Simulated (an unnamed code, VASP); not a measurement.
TiW16Se32Cl4: VASP beside the unnamed code

```
W Se Ti Cl
1.0
    13.12800    0.00000    0.00000
    -6.56400   11.36918    0.00000
     0.00000    0.00000   18.84000
W Se Ti Cl
16 32 1 4
Cartesian
  0.0037 0.0040 4.1649
  -1.6373 2.8463 4.1649
  -3.2777 5.6886 4.1692
  -4.9190 8.5313 4.1692
  3.2863 0.0050 4.1685
  1.6433 2.8455 4.1669
  0.0049 5.6886 4.1685
  -1.6365 8.5313 4.1689
  6.5693 0.0038 4.1640
  4.9298 2.8453 4.1660
  3.2864 5.6917 4.1661
  1.6453 8.5324 4.1640
  9.8504 0.0044 4.1645
  8.2104 2.8460 4.1642
  6.5677 5.6886 4.1683
  4.9273 8.5324 4.1643
  1.6421 0.9506 5.8485
  1.6460 0.9516 2.4840
  0.0017 3.7919 5.8486
  0.0045 3.7948 2.4840
  -1.6358 6.6359 5.8520
  -1.6368 6.6363 2.4870
  -3.2776 9.4796 5.8520
  -3.2778 9.4786 2.4870
  4.9313 0.9503 5.8473
  4.9265 0.9512 2.4833
  3.2871 3.7945 5.8412
  3.2863 3.7941 2.4854
  1.6460 6.6405 5.8473
  1.6445 6.6359 2.4834
  0.0059 9.4796 5.8490
  0.0026 9.4777 2.4828
  8.2096 0.9515 5.8474
  8.2098 0.9516 2.4812
  6.5715 3.7913 5.8474
  6.5685 3.7949 2.4833
  4.9265 6.6404 5.8475
  4.9281 6.6361 2.4834
  3.2862 9.4791 5.8474
  3.2864 9.4791 2.4813
  11.4909 0.9515 5.8479
  11.4915 0.9519 2.4820
  9.8502 3.7922 5.8495
  9.8507 3.7958 2.4834
  8.2082 6.6357 5.8521
  8.2094 6.6364 2.4870
  6.5667 9.4795 5.8495
  6.5700 9.4781 2.4834
  3.3248 3.8146 9.7614
  5.1228 4.8500 9.0808
  3.3226 1.7407 9.0777
  3.3245 3.8139 11.9419
  1.5302 4.8537 9.0772
```

Alike in both runs: task single point; functional RPBE; k mesh 1 × 1 × 1; occupations gaussian, width 0.03 eV; no spin polarisation.

|  | VASP | unnamed code |
| --- | --- | --- |
| version | VASP 6.6.1 | unnamed code |
| potentials or method | VASP PAW PBE potentials, release 64 (W_sv, Se, Ti_sv, Cl) | scalar-relativistic, plane waves, PAW |
| plane-wave cutoff (eV) | 400 | 420 |
| valence electrons in the cell | 456 | 776 |

|  | VASP | unnamed code | unnamed code less VASP |
| --- | --- | --- | --- |
| rms of the force components (eV/Å) | 0.153 | 0.135 | -0.0172 |

VASP's potentials were made for PBE, not for RPBE. VASP's potentials hold 456 valence electrons a cell and the unnamed code's 776, so a difference there can come from the potentials and not from the codes.

Spin-orbit coupling is off throughout.

Time and hardware:

|  | VASP | unnamed code |
| --- | --- | --- |
| wall time | not given | 11 s |
| run on | 1 core | 8 threads |
| processor | Intel Xeon Platinum 8488C (Sapphire Rapids) | Intel Xeon 6975P-C (Granite Rapids) |
| launch command | `mpirun -np 1 vasp_gam > vasp.out` | `dft run input.yaml --threads 8 --pin off --max-ram 15360MiB --backend cpu --events-out ev --progress --plain --runs-dir out` |

Each time is that of a single run on a host shared with other jobs, which can slow it. A time includes anything else that the run computed. The unnamed code was a development build.
